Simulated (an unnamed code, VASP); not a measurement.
# One calculation of HgTe, two programs

Contents of INCAR:

```
PREC = Accurate
ENCUT = 600
EDIFF = 1E-7
ISMEAR = 0
SIGMA = 0.1
LREAL = False
LASPH = True
NELM = 80
ALGO = Normal
ISIF = 3
LWAVE = False
LCHARG = False
IBRION = 2
NSW = 80
EDIFFG = -0.05
```

The input KPOINTS:

```
Automatic mesh
0
Gamma
  4 4 4
```

File POSCAR:

```
HgTe
1.0
    2.9925180000     -3.4669290000      0.0000000000
    2.9925180000      3.4669290000      0.0000000000
    0.0000000000      0.0000000000      5.7981570000
Hg Te
2 2
Direct
    0.3430500000      0.6569500000      0.7500000000
    0.6569500000      0.3430500000      0.2500000000
    0.7848090000      0.2151910000      0.7500000000
    0.2151910000      0.7848090000      0.2500000000
```

Input for the unnamed code:

```yaml
crystal:
  lattice:
    - [2.992518, -3.466929, 0.0]
    - [2.992518, 3.466929, 0.0]
    - [0.0, 0.0, 5.798157]
  atoms:
    - { symbol: Hg, position: [0.34305, 0.65695, 0.75] }
    - { symbol: Hg, position: [0.65695, 0.34305, 0.25] }
    - { symbol: Te, position: [0.784809, 0.215191, 0.75] }
    - { symbol: Te, position: [0.215191, 0.784809, 0.25] }
kpoints:
  mp_grid:
    grid: [4, 4, 4]
    shift: [0.0, 0.0, 0.0]
hamiltonian:
  xc: lda
  dispersion: none
scf:
  occupations:
    method: gaussian
relax:
  f_tol: 0.05
  max_steps: 60
  cell: {}
```

Alike in both runs: task relaxation of cell and atoms; functional LDA; k mesh 4 × 4 × 4; no spin polarisation.

```csv
,VASP,unnamed code
version,VASP 6.6.1,unnamed code
potentials or method,"VASP PAW LDA potentials, release 64 (Hg, Te), cutoff 600 eV","plane waves, PAW"
occupations,"gaussian, width 0.1 eV",gaussian
valence electrons in the cell,36,72
```

The unnamed code gave:

| Property | Result |
| --- | --- |
| relaxed volume (Å³/atom) | 26.21 |
| relaxed length of the cell vector where the two differ most in proportion (Å) | 5.287 |

Q: What did VASP give for the same quantities?

A: Relaxed volume (Å³/atom): 27.08; relaxed length of the cell vector where the two differ most in proportion (Å): 5.581.

LDA's correlation is that of Perdew and Zunger in VASP and of Perdew and Wang (1992) in the unnamed code. One of these differences is far larger than is usual between the two programs; its cause wasn't traced. VASP's potentials hold 36 valence electrons a cell and the unnamed code's 72, so a difference there can come from the potentials and not from the codes.

Neither program's run includes spin-orbit coupling.
